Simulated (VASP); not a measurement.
Crystal: NiO.

```
CELL_PARAMETERS angstrom
0.00000 2.09131 2.09131
2.09131 0.00000 2.09131
4.18262 4.18262 0.00000
ATOMIC_POSITIONS crystal
Ni 0.00000 0.00000 0.00000
Ni 0.00000 0.00000 0.50000
O 0.50000 0.50000 0.25000
O 0.50000 0.50000 0.75000
```

Base run:

| Property | Result |
| --- | --- |
| Program | VASP 6.6.1 |
| Functional | LDA |
| Potentials or basis | VASP PAW LDA potentials, release 64 (Ni_sv_GW, O) |
| Cutoff | 700 eV |
| k mesh | 8 × 8 × 8 |
| Occupations | gaussian, width 0.05 eV |
| Spin | collinear spin, ferromagnetic start |
| Starting moments | [1.87, 1.87, 0.42, 0.42] μB |
| Fixed moment | 4.4 μB |
| Hubbard terms | Ni d U = 5.0 eV, J = 0.9 eV |

Its results: pressure -3.3 GPa; net moment 4.40 μB per cell; site moments Ni +1.77; O +0.33 μB.

Q: The run is repeated on the same cell with these changes: fixed moment from 4.4 μB to none; moments at the start from [1.87, 1.87, 0.42, 0.42] to [1.66, 1.66, 0.26, 0.26]. What comes out?

A: Pressure -9.7 GPa; net moment 4.00 μB per cell; site moments Ni +1.72; O +0.23 μB.

Caveats: the cell stands under tension; the total moment is fixed, so each spin has its own Fermi level and the state may be an excited one (at least some runs).

Timing: of two timed runs behind this (LDA+U single point; inputs of 4 atoms), the shorter needed 4.2 min of wall time and the longer 12 min, on one MPI rank of AMD EPYC 9R45 (Zen 5) or Intel Xeon Platinum 8375C (Ice Lake). Launch command: `mpirun -np 1 vasp_std > vasp.out`. The hosts were shared with other jobs, which can slow a run.
